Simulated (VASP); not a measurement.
# Ta2Bi2O (R3m) in VASP: single point with PBE

Aim: the single point of Ta2Bi2O with PBE.

All numbers are computed with VASP 6.6.1; they aren't measurements. Logs are shortened: lines on timing, memory, paths and dates and some standing lists are left out, and cuts for length are marked.

## Step 1: The cell of the first run

The structure is trigonal, space group R3m (No. 160). Conventional cell: a = 4.954 Å, b = 4.954 Å, c = 14.821 Å, α = 90.00°, β = 90.00°, γ = 120.00°. Within 2.4 Å of Ta (site symmetry 3m) lie 1 O at 1.84 Å. Within 3.8 Å of Ta (site symmetry 3m) lie 3 O at 2.90 Å and 7 Bi at 3.04 to 3.44 Å and 4 Ta at 3.16 to 3.59 Å. Bi (site symmetry 3m) has 7 Ta at 3.04 to 3.44 Å and 4 Bi at 3.14 to 3.38 Å and 3 O at 3.19 Å within 4.0 Å. Within 3.8 Å of Bi (site symmetry 3m) lie 6 Ta at 2.86 to 3.11 Å and 4 Bi at 3.14 to 3.38 Å and 4 O at 3.22 to 3.34 Å. Within 2.4 Å of O (site symmetry 3m) lie 1 Ta at 1.84 Å.

The cell was generated, and may not be a known phase.

## Step 2: Single point, PBE

The input, INCAR:

```
PREC = Accurate ; ENCUT = 600
EDIFF = 1E-6 ; ISMEAR = 0
SIGMA = 0.15 ; LREAL = False
LASPH = True ; NELM = 120
ALGO = Normal ; ISIF = 2
LWAVE = False ; LCHARG = False
GGA = PE ; NBANDS = 37
GGA_COMPAT = False
```

The input, KPOINTS:

```
Automatic mesh
0
Gamma
  3 3 3
```

The input, POSCAR:

```
Ta2Bi2O
1.0
    2.4768662990      1.4300194245      4.9403568954
   -2.4768662990      1.4300194245      4.9403568954
    0.0000000000     -2.8600388489      4.9403568954
Ta Bi O
2 2 1
Direct
    0.0829890516      0.0829890516      0.0829890516
    0.8407746433      0.8407746433      0.8407746433
    0.6359734753      0.6359734753      0.6359734753
    0.4243021020      0.4243021020      0.4243021020
    0.2069925179      0.2069925179      0.2069925179
```

Potentials or basis: VASP PAW PBE potentials, release 64 (Ta_pv, Bi_d, O).

Launch:

```sh
$ cat potpaw_PBE.64/Ta_pv/POTCAR potpaw_PBE.64/Bi_d/POTCAR potpaw_PBE.64/O/POTCAR > POTCAR
$ mpirun -np 1 vasp_std > vasp.out
```

OUTCAR:

```text
PREC = Accurate
   ENCUT = 600
   EDIFF = 1E-6
   ISMEAR = 0
   LREAL = False
   LASPH = True
   NELM = 120
   ISIF = 2
   GGA = PE

 ion  position               nearest neighbor table
   1  0.083  0.083  0.083-   5 1.84   4 2.86   4 2.86   4 2.86   2 3.16   2 3.16   2 3.16   3 3.32
                             3 3.32   3 3.32   2 3.59
   2  0.841  0.841  0.841-   3 3.04   4 3.11   4 3.11   4 3.11   1 3.16   1 3.16   1 3.16   3 3.44
                             3 3.44   3 3.44   1 3.59
   3  0.636  0.636  0.636-   2 3.04   4 3.14   1 3.32   1 3.32   1 3.32   4 3.38   4 3.38   4 3.38
                             2 3.44   2 3.44   2 3.44
   4  0.424  0.424  0.424-   1 2.86   1 2.86   1 2.86   2 3.11   2 3.11   2 3.11   3 3.14   3 3.38
                             3 3.38   3 3.38
   5  0.207  0.207  0.207-   1 1.84

  LATTYP: Found a trigonal (rhomboedric) cell.
 ALAT       =     5.7084979173
 COS(alpha) =     0.6234770698

  Lattice vectors:

 A1 = (   2.4768662990,   1.4300194245,   4.9403568954)
 A2 = (  -2.4768662990,   1.4300194245,   4.9403568954)
 A3 = (   0.0000000000,  -2.8600388489,   4.9403568954)

Analysis of symmetry for initial positions (statically):
=====================================================================
 Subroutine PRICEL returns:
 Original cell was already a primitive cell.

 Routine SETGRP: Setting up the symmetry group for a
 trigonal (rhombohedral) supercell.

 Subroutine GETGRP returns: Found  6 space group operations
 (whereof  6 operations were pure point group operations)
 out of a pool of 12 trial point group operations.

The static configuration has the point symmetry C_3v.

Analysis of symmetry for dynamics (positions and initial velocities):
=====================================================================
 Subroutine PRICEL returns:
 Original cell was already a primitive cell.

 Routine SETGRP: Setting up the symmetry group for a
 trigonal (rhombohedral) supercell.

 Subroutine GETGRP returns: Found  6 space group operations
 (whereof  6 operations were pure point group operations)
 out of a pool of 12 trial point group operations.

The dynamic configuration has the point symmetry C_3v.

 Subroutine INISYM returns: Found  6 space group operations
 (whereof  6 operations are pure point group operations),
 and found     1 'primitive' translations

----------------------------------------------------------------------------------------

                                     Primitive cell

  volume of cell :     104.9915

  direct lattice vectors                    reciprocal lattice vectors
     2.476866299  1.430019424  4.940356895     0.201867981  0.116548533  0.067471509
    -2.476866299  1.430019424  4.940356895    -0.201867981  0.116548533  0.067471509
     0.000000000 -2.860038849  4.940356895     0.000000000 -0.233097067  0.067471509

  length of vectors
     5.708497917  5.708497917  5.708497917     0.242665710  0.242665710  0.242665710

  position of ions in fractional coordinates (direct lattice)
     0.082989052  0.082989052  0.082989052
     0.840774643  0.840774643  0.840774643
     0.635973475  0.635973475  0.635973475
     0.424302102  0.424302102  0.424302102
     0.206992518  0.206992518  0.206992518

  ion indices of the primitive-cell ions
   primitive index   ion index
                 1           1
                 2           2
                 3           3
                 4           4
                 5           5

----------------------------------------------------------------------------------------

 KPOINTS: Automatic mesh

Automatic generation of k-mesh.
 Grid dimensions read from file:
 generate k-points for:    3    3    3

 Generating k-lattice:

  Cartesian coordinates                     Fractional coordinates (reciprocal lattice)
     0.067289327  0.038849511  0.022490503     0.333333333  0.000000000  0.000000000
    -0.067289327  0.038849511  0.022490503     0.000000000  0.333333333  0.000000000
     0.000000000 -0.077699022  0.022490503     0.000000000  0.000000000  0.333333333

  Length of vectors
     0.080888570  0.080888570  0.080888570

  Shift w.r.t. Gamma in fractional coordinates (k-lattice)
     0.000000000  0.000000000  0.000000000

 Subroutine IBZKPT returns following result:
 ===========================================

 Found      6 irreducible k-points:

 Following reciprocal coordinates:
            Coordinates               Weight
  0.000000  0.000000  0.000000      1.000000
  0.333333  0.000000 -0.000000      6.000000
  0.333333  0.333333 -0.000000      6.000000
 -0.333333  0.333333  0.000000      6.000000
  0.333333  0.333333  0.333333      2.000000
 -0.333333  0.333333  0.333333      6.000000
   k-points           NKPTS =      6   k-points in BZ     NKDIM =      6   number of bands    NBANDS=     37
   number of dos      NEDOS =    301   number of ions     NIONS =      5
   total plane-waves  NPLWV = 110592
   dimension x,y,z NGX =    48 NGY =   48 NGZ =   48
   dimension x,y,z NGXF=    96 NGYF=   96 NGZF=   96
   ions per type =               2   2   1
   NGX,Y,Z   is equivalent  to a cutoff of  13.98, 13.98, 13.98 a.u.
   NGXF,Y,Z  is equivalent  to a cutoff of  27.96, 27.96, 27.96 a.u.
 SYSTEM =  unknown system
   PREC   = accura    normal or accurate (medium, high low for compatibility)
   ISTART =      0    job   : 0-new  1-cont  2-samecut
   ICHARG =      2    charge: 1-file 2-atom 10-const
   ISPIN  =      1    spin polarized calculation?
   LNONCOLLINEAR =      F non collinear calculations
   LSORBIT =      F    spin-orbit coupling
   LASPH  =      T    aspherical Exc in radial PAW
   ENCUT  =  600.0 eV  44.10 Ry    6.64 a.u.  11.40 11.40 11.40*2*pi/ulx,y,z
   NELM   =    120;   NELMIN=  2; NELMDL= -5     # of ELM steps
   EDIFF  = 0.1E-05   stopping-criterion for ELM
   LREAL  =      F    real-space projection
   EDIFFG = 0.1E-04   stopping-criterion for IOM
   NSW    =      0    number of steps for IOM
   IBRION =     -1    ionic relax: 0-MD 1-quasi-New 2-CG
   NFREE  =      0    steps in history (QN), initial steepest desc. (CG)
   ISIF   =      2    stress and relaxation
   ISYM   =      2    0-nonsym 1-usesym 2-fastsym
   POTIM  = 0.5000    time-step for ionic-motion
   TEBEG  =    0.0;   TEEND  =   0.0 temperature during run
   PSTRESS=    0.0 pullay stress
   NELECT =      58.0000    total number of electrons
   NUPDOWN=      -1.0000    fix difference up-down
   EMIN   =  10.00;   EMAX   =-10.00  energy-range for DOS
   EFERMI =   0.00;   METHOD = LEGACY
   ISMEAR =     0;   SIGMA  =   0.15  broadening in eV -4-tet -1-fermi 0-gaus
   EFERMI_NEDOS =   21; number of points for ismear=-14 and -15
   IALGO  =     38    algorithm
   IMIX   =      4    mixing-type and parameters
     AMIX     =   0.40;   BMIX     =  1.00
     AMIX_MAG =   1.60;   BMIX_MAG =  1.00
  volume/ion in A,a.u.               =      21.00       141.70
  Fermi-wavevector in a.u.,A,eV,Ry     =   1.343279  2.538429 24.550322  1.804398
  Thomas-Fermi vector in A             =   2.471365
   LORBIT       =      0    0 simple, 1 ext, 2 COOP (PROOUT), +10 PAW based schemes
   GGA     = PE    functional components
   LHFCALC =     F    Hartree Fock is set to
   AEXX    =    0.0000 exact exchange contribution
   IVDW    =     0    specifies the selected vdW correction
   LEPSILON=     F    determine dielectric tensor
   LRPA    =     F    only Hartree local field effects (RPA)
 non-spin polarized calculation
 Gauss-broadening in eV      SIGMA  =   0.15
  energy-cutoff  :      600.00
  volume of cell :      104.99
 maximum number of plane-waves:      3514
 NGX is ok and might be reduce to    48

 number of electron      58.0000002 magnetization

 Free energy of the ion-electron system (eV)
  ---------------------------------------------------
  ext. energy  EPLUGINS =         0.00000000
  ---------------------------------------------------
  free energy    TOTEN  =       -35.68037527 eV

  energy without entropy =      -35.64020611  energy(sigma->0) =      -35.66029069

 E-fermi :   7.1618     XC(G=0): -11.2389

 val. band max:        7.1279626356   @ k =  -0.3333   0.3333   0.0000
 cond. band min:       7.3277385544   @ k =   0.3333   0.3333  -0.0000
 fundamental gap:      0.1997759188
 Fermi energy:         7.1617811258

 k-point     1 :       0.0000    0.0000    0.0000
  band No.  band energies     occupation
      1     -28.0950      2.00000
      2     -28.0693      2.00000
      3     -28.0693      2.00000
      4     -27.8713      2.00000
      5     -27.6567      2.00000
      6     -27.6567      2.00000
[... 29 lines left out ...]
     36       9.9934      0.00000
     37      11.9510      0.00000

 k-point     2 :       0.3333    0.0000   -0.0000
  band No.  band energies     occupation
      1     -28.1401      2.00000
      2     -28.0740      2.00000
      3     -28.0178      2.00000
      4     -27.8857      2.00000
      5     -27.6520      2.00000
      6     -27.6514      2.00000
[... 29 lines left out ...]
     36      10.5229      0.00000
     37      10.5795      0.00000

 k-point     3 :       0.3333    0.3333   -0.0000
  band No.  band energies     occupation
      1     -28.1396      2.00000
      2     -28.0751      2.00000
      3     -28.0150      2.00000
      4     -27.8888      2.00000
      5     -27.6523      2.00000
      6     -27.6503      2.00000
[... 29 lines left out ...]
     36      10.3510      0.00000
     37      11.3138      0.00000

 k-point     4 :      -0.3333    0.3333    0.0000
  band No.  band energies     occupation
      1     -28.1508      2.00000
      2     -28.0821      2.00000
      3     -27.9953      2.00000
      4     -27.8965      2.00000
      5     -27.6504      2.00000
      6     -27.6471      2.00000
[... 29 lines left out ...]
     36      10.6329      0.00000
     37      11.2854      0.00000

 k-point     5 :       0.3333    0.3333    0.3333
  band No.  band energies     occupation
      1     -28.0906      2.00000
      2     -28.0702      2.00000
      3     -28.0702      2.00000
      4     -27.8767      2.00000
      5     -27.6557      2.00000
      6     -27.6557      2.00000
[... 29 lines left out ...]
     36      10.0136      0.00000
     37      10.9083      0.00000

 k-point     6 :      -0.3333    0.3333    0.3333
  band No.  band energies     occupation
      1     -28.1394      2.00000
      2     -28.0750      2.00000
      3     -28.0139      2.00000
      4     -27.8912      2.00000
      5     -27.6515      2.00000
      6     -27.6504      2.00000
[... 29 lines left out ...]
     36      10.4386      0.00000
     37      11.3472      0.00000

------------------------ aborting loop because EDIFF is reached ----------------------------------------

  FORCE on cell =-STRESS in cart. coord.  units (eV):
  Direction    XX          YY          ZZ          XY          YZ          ZX
  --------------------------------------------------------------------------------------
  -------------------------------------------------------------------------------------
  Total       -0.0093580     -0.0093580      0.4685801      0.0000000      0.0000000      0.0000000
  in kB       -0.1428043     -0.1428043      7.1505641      0.0000000      0.0000000      0.0000000
  external PRESSURE =       2.2883185 kB  Pullay stress =       0.0000000 kB

 VOLUME and BASIS-vectors are now :
 -----------------------------------------------------------------------------
  energy-cutoff  :      600.00
  volume of cell :      104.99
      direct lattice vectors                 reciprocal lattice vectors
     2.476866299  1.430019424  4.940356895     0.201867981  0.116548533  0.067471509
    -2.476866299  1.430019424  4.940356895    -0.201867981  0.116548533  0.067471509
     0.000000000 -2.860038849  4.940356895     0.000000000 -0.233097067  0.067471509

 POSITION                                       TOTAL-FORCE (eV/Angst)
 -----------------------------------------------------------------------------------
      0.00000      0.00000      1.22999         0.000000     -0.000000     -0.200737
      0.00000      0.00000     12.46118         0.000000     -0.000000     -0.003406
      0.00000      0.00000      9.42581         0.000000     -0.000000     -0.004933
      0.00000      0.00000      6.28861         0.000000     -0.000000     -0.009378
      0.00000      0.00000      3.06785         0.000000      0.000000      0.218454
 -----------------------------------------------------------------------------------
    total drift:                                0.000000     -0.000000      0.000065

  FREE ENERGIE OF THE ION-ELECTRON SYSTEM (eV)
  ---------------------------------------------------
  free  energy   TOTEN  =       -35.6803752678 eV

  energy  without entropy=      -35.6402061092  energy(sigma->0) =      -35.66029069
```

Run time: 58 s. Hardware: 1 thread of Intel Xeon (Emerald Rapids), shared host; peak memory 0.32 GiB.

What came out:

| Quantity | Value |
| --- | --- |
| Free energy | -35.6804 eV |
| Pressure | 0.2 GPa |
| Largest force | 0.218 eV/Å |
| Band gap on the k mesh | zero (bands 29 and 30 overlap by 0.56 eV) |

Forces in eV/Å, atoms in the order of the input:
```
Ta   0.000  0.000 -0.201
Ta   0.000  0.000 -0.003
Bi   0.000  0.000 -0.005
Bi   0.000  0.000 -0.009
O    0.000  0.000  0.218
```

Caveat: the k points lie up to 0.51 Å⁻¹ apart, too coarse for converged energies and pressures of a metal; spin-orbit coupling is left out, which moves the levels of the heavy elements.

The gap in the log of VASP goes by the Fermi energy; the results here count the filled bands.